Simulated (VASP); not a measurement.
The system is HoHgBr4.

```
CELL_PARAMETERS angstrom
0.00000 4.44802 4.44802
4.44802 0.00000 4.44802
4.44802 4.44802 0.00000
ATOMIC_POSITIONS crystal
Ho 0.00000 0.00000 0.00000
Hg 0.75000 0.75000 0.75000
Br 0.87483 0.37506 0.37506
Br 0.37506 0.37506 0.37506
Br 0.37506 0.87483 0.37506
Br 0.37506 0.37506 0.87483
```

The cell was generated, and may not be a known phase.

| Property | Result |
| --- | --- |
| Program | VASP 6.6.1 |
| Task | relaxation of cell and atoms |
| Functional | PBE |
| Potentials or basis | VASP PAW PBE potentials, release 64 (Ho, Hg, Br) |
| Cutoff | 690 eV |
| k mesh | 8 × 8 × 8 |
| Occupations | gaussian, width 0.1 eV |
| Spin | no spin polarisation |

At the start: pressure 1.4 GPa; volume 29.33 Å³/atom.

Problem. How do energy, volume and symmetry change on relaxing?

Solution. Over 5 steps the energy falls by 6.5 meV/atom and the volume is 30.88 Å³/atom (+5.3 %); space group F-43m (No. 216, to 0.1 Å) before and after.

Step by step:
| step | energy change (eV) | largest force (eV/Å) | pressure (GPa) | volume (Å³) |
| --- | --- | --- | --- | --- |
| 1 | 0.0000 | 0.0792 | 1.39 | 176.01 |
| 2 | -0.0359 | 0.0310 | 0.37 | 182.56 |
| 3 | -0.0392 | 0.0126 | -0.03 | 185.52 |
| 4 | -0.0392 | 0.0149 | 0.00 | 185.31 |
| 5 | -0.0392 | 0.0068 | 0.01 | 185.29 |

Final structure:
```
Ho Hg Br
1.0
     0.00000    4.52486    4.52486
     4.52486    0.00000    4.52486
     4.52486    4.52486    0.00000
Ho Hg Br
1 1 4
Cartesian
  4.5249 0.0000 4.5249
  6.7873 6.7873 6.7873
  3.3906 5.6592 5.6592
  3.3906 3.3906 3.3906
  5.6592 3.3906 5.6592
  5.6592 5.6592 3.3906
```

Caveat: an odd number of electrons without spin polarisation forces a metal; a magnetic or distorted state may lie lower; the run has no spin polarisation; semilocal functionals describe open f shells poorly, which spoils levels, moments and volumes.

Time and hardware: the PBE cell relaxation behind this (6 atoms in its input) took 38 min (wall time) on 4 MPI ranks of Intel Xeon 6975P-C (Granite Rapids). Command: `mpirun -np 4 vasp_std > vasp.out`. The host was shared with other jobs, which can slow a run.
